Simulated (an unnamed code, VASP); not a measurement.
# One calculation of Eu, two programs

File INCAR:

```
SYSTEM = Eu
  PREC = Accurate
  ENCUT = 520
  EDIFF = 1E-6
  ISMEAR = 1
  SIGMA = 0.01
  LREAL = .False.
  LASPH = .True.
  NELM = 150
  ALGO = Normal
  ISIF = 2
  LWAVE = .False.
  LCHARG = .False.
  ISPIN = 2
  MAGMOM = 6.925
  LORBIT = 11
  LMAXMIX = 6
  GGA = CA
  NBANDS = 18
```

File KPOINTS:

```
regular mesh
0
Gamma
  11 11 11
  0 0 0
```

POSCAR

```
Eu
1.0
   -2.0544259245      2.0544259245      2.0544259245
    2.0544259245     -2.0544259245      2.0544259245
    2.0544259245      2.0544259245     -2.0544259245
Eu
1
Direct
    0.0000000000      0.0000000000      0.0000000000
```

Input for the unnamed code:

```yaml
crystal:
  lattice:
    - [-2.0544259245, 2.0544259245, 2.0544259245]
    - [2.0544259245, -2.0544259245, 2.0544259245]
    - [2.0544259245, 2.0544259245, -2.0544259245]
  atoms:
    - { symbol: Eu, position: [0.0, 0.0, 0.0], spin: 6.925 }
hamiltonian:
  xc: lda
  pseudopotentials:
    kind: paw
    paw:
      Eu: "pseudopotentials/Eu.paw"
basis:
  ecutwfc: 420
  fft_grid_basis: typed
kpoints:
  mp_grid: { grid: [11, 11, 11], shift: [0, 0, 0] }
magnetization:
  spin_polarized: true
scf:
  occupations: { method: methfessel_paxton, width: 0.01 }
  lower_state_search: "off"
output:
  stress: true
```

Alike in both runs: task single point; functional LDA; k mesh 11 × 11 × 11; occupations methfessel-paxton of order 1, width 0.01 eV; collinear spin.

|  | VASP | unnamed code |
| --- | --- | --- |
| version | VASP 6.6.1 | unnamed code |
| potentials or method | VASP PAW PBE potentials, release 64 (Eu) | plane waves (420 eV) with PAW, scalar-relativistic |
| plane-wave cutoff (eV) | 520 | 420 |
| valence electrons in the cell | 17 | 17 |

```csv
,VASP,unnamed code,unnamed code less VASP
pressure (GPa),-0.5,0.0,+0.46
net moment per atom (μB),7.08,7.19,+0.110
size of the moment on the site where the two differ most (μB),6.62,6.94,+0.319
```

The net moments are unlike, so the other rows may belong to different states. VASP's potentials were made for PBE, not for LDA, and the unnamed code warns of the same on its side. LDA's correlation is that of Perdew and Zunger in VASP and of Perdew and Wang (1992) in the unnamed code. Site moments also hang on the region over which each program counts them. The unnamed code's warnings: stability check not made.

Neither program's run includes spin-orbit coupling.

Time and hardware:

|  | unnamed code | VASP |
| --- | --- | --- |
| wall time | 4 s | not given |
| run on | 2 threads | 1 core |
| processor | Arm Neoverse V1 | Intel Xeon 6975P-C (Granite Rapids) |
| launch command | `dft run input.yaml --threads 2 --pin off --max-ram 5120MiB --backend cpu --events-out ev --progress --plain --runs-dir out` | `mpirun -np 1 vasp_std > vasp.out` |

Each time is that of a single run on a shared host, so it is rough. A run may also have computed things that aren't shown. The unnamed code was a development build.
